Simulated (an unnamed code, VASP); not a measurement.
# SrC4: VASP beside the unnamed code

```xyz
5
Lattice="2.6302 0.0000 0.0000 0.0000 4.8223 0.0000 0.0000 0.0000 4.3443" Properties=species:S:1:pos:R:3 pbc="T T T"
Sr    0.0000    2.4111    0.0000
C     1.3151    0.0000    0.7355
C     0.0000    0.0000    2.8935
C     1.3151    0.0000    3.6087
C     0.0000    0.0000    1.4508
```

Alike in both runs: functional PBE; k mesh 8 × 4 × 4; occupations gaussian, width 0.1 eV; no spin polarisation.

The unnamed code relaxed the structure, and its values are those at the end. VASP's run is a single point on that final structure, the one shown.

```csv
,VASP,unnamed code
version,VASP 6.6.1,unnamed code
potentials or method,"VASP PAW PBE potentials, release 64 (Sr_sv, C)","scalar-relativistic, plane waves, PAW"
plane-wave cutoff (eV),520,420
valence electrons in the cell,26,26
```

|  | VASP | unnamed code | unnamed code less VASP |
| --- | --- | --- | --- |
| gap on the k mesh at the Fermi level (eV) | none | none | - |
| pressure (GPa) | 0.8 | 0.0 | -0.76 |
| rms of the force components (eV/Å) | 0.006 | 0.001 | -0.0056 |

A gap of «none» marks a metal or a gap that the smearing closes.

The k mesh is coarse, so the values compare programs but aren't converged.

Cost of the runs:

- unnamed code: 17 s of wall time on 1 thread of an Intel Xeon 6975P-C (Granite Rapids), started by `dft run input.yaml --threads 1 --pin off --max-ram 2048MiB --backend cpu --events-out ev --progress --plain --runs-dir out`.

Each run was timed once on a shared host, so it is rough. The unnamed code's time covers its whole relaxation, of 13 steps. The unnamed code was a development build. These times show the scale of the cost.
